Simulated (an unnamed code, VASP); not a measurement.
# HfB in VASP and in the unnamed code

The input POSCAR:

```
HfB
1.0
    0.0000000000      2.3100000000      2.3100000000
    2.3100000000      0.0000000000      2.3100000000
    2.3100000000      2.3100000000      0.0000000000
Hf B
1 1
Direct
    0.5000000000      0.5000000000      0.5000000000
    0.0000000000      0.0000000000      0.0000000000
```

Contents of INCAR.step1:

```
SYSTEM = HfB
  PREC = Accurate
  ENCUT = 600
  ISMEAR = -1
  SIGMA = 0.05
  LREAL = .False.
  LASPH = .True.
  NELM = 150
  LMAXMIX = 4
  LDAU = .True.
  LDAUTYPE = 2
  LDAUL = 2 -1
  LDAUU = 8 0
  LDAUJ = 0 0
  GGA = PE
  ALGO = Normal
  EDIFF = 1E-4
  LWAVE = .True.
  LCHARG = .False.
```

INCAR.step2

```
SYSTEM = HfB
  PREC = Accurate
  ENCUT = 600
  EDIFF = 1E-6
  ISMEAR = -1
  SIGMA = 0.05
  LREAL = .False.
  LASPH = .True.
  NELM = 150
  ALGO = Normal
  ISIF = 3
  LWAVE = .False.
  LCHARG = .False.
  LMAXMIX = 4
  LDAU = .True.
  LDAUTYPE = 2
  LDAUL = 2 -1
  LDAUU = 8 0
  LDAUJ = 0 0
  LDAUPRINT = 1
  METAGGA = R2SCAN
  LMIXTAU = .True.
  IBRION = 2
  NSW = 60
  EDIFFG = -0.01
  ISTART = 1
```

KPOINTS

```
Automatic mesh
0
Gamma
  10 10 10
  0 0 0
```

File input.yaml:

```yaml
crystal:
  lattice:
    - [0.0, 2.31, 2.31]
    - [2.31, 0.0, 2.31]
    - [2.31, 2.31, 0.0]
  atoms:
    - { symbol: Hf, position: [0.5, 0.5, 0.5] }
    - { symbol: B, position: [0.0, 0.0, 0.0] }
hamiltonian:
  xc: r2scan
  pseudopotentials: { kind: paw }
  hubbard: { sites: [{ species: Hf, l: d, u_eff: 8.0 }] }
kpoints:
  mp_grid: { grid: [10, 10, 10] }
scf:
  occupations: { method: fermi_dirac, width: 0.05 }
output:
  forces: true
  stress: true
  eigenvalues: true
relax:
  f_tol: 0.01
  max_steps: 40
  cell: { stress_tol: 0.05 }
```

Alike in both runs: task relaxation of cell and atoms; functional r2SCAN; k mesh 10 × 10 × 10; occupations fermi-dirac, width 0.05 eV; no spin polarisation; Hubbard terms Hf d U = 8.0 eV.

|  | VASP | unnamed code |
| --- | --- | --- |
| version | VASP 6.6.1 | unnamed code |
| potentials or method | VASP PAW PBE potentials, release 64 (Hf_pv, B) | unnamed-code PAW |
| plane-wave cutoff (eV) | 600 | 500 |
| valence electrons in the cell | 13 | 29 |

|  | VASP | unnamed code | unnamed code less VASP |
| --- | --- | --- | --- |
| gap on the k mesh at the Fermi level, each at its own relaxed structure (eV) | none | none | - |
| relaxed volume (Å³/atom) | 15.87 | 15.59 | -0.281 |
| relaxed length of the cell vector where the two differ most in proportion (Å) | 3.554 | 3.533 | -0.0211 |

VASP's potentials were made for PBE, not for r2SCAN. The programs project onto different local orbitals, so the same U acts differently, and such runs can settle in different states. A gap of «none» marks a metal or a gap that the smearing closes. VASP's potentials hold 13 valence electrons a cell and the unnamed code's 29, so a difference there can come from the potentials and not from the codes.

Spin-orbit coupling is off throughout. Noted on VASP's run: the volume moved by over 15 %. Noted on the unnamed code's run: the volume moved by over 15 %; the plane-wave basis is chosen anew once the cell has moved, so the energies of steps on either side of that aren't comparable.

Time and hardware:

|  | VASP | unnamed code |
| --- | --- | --- |
| wall time | not given | 6.9 s |
| run on | 1 core | 2 threads |
| processor | Intel Xeon 6975P-C (Granite Rapids) | AMD EPYC 9R45 (Zen 5) |
| launch command | `mpirun -np 1 vasp_std > vasp.out` | `dft run input.yaml --threads 2 --pin off --max-ram 5632MiB --backend cpu --events-out ev --progress --plain --runs-dir out` |

Each run was timed once on a host shared with other jobs, which can slow it. The unnamed code's time covers its whole relaxation, of 8 steps. The unnamed code was a development build.
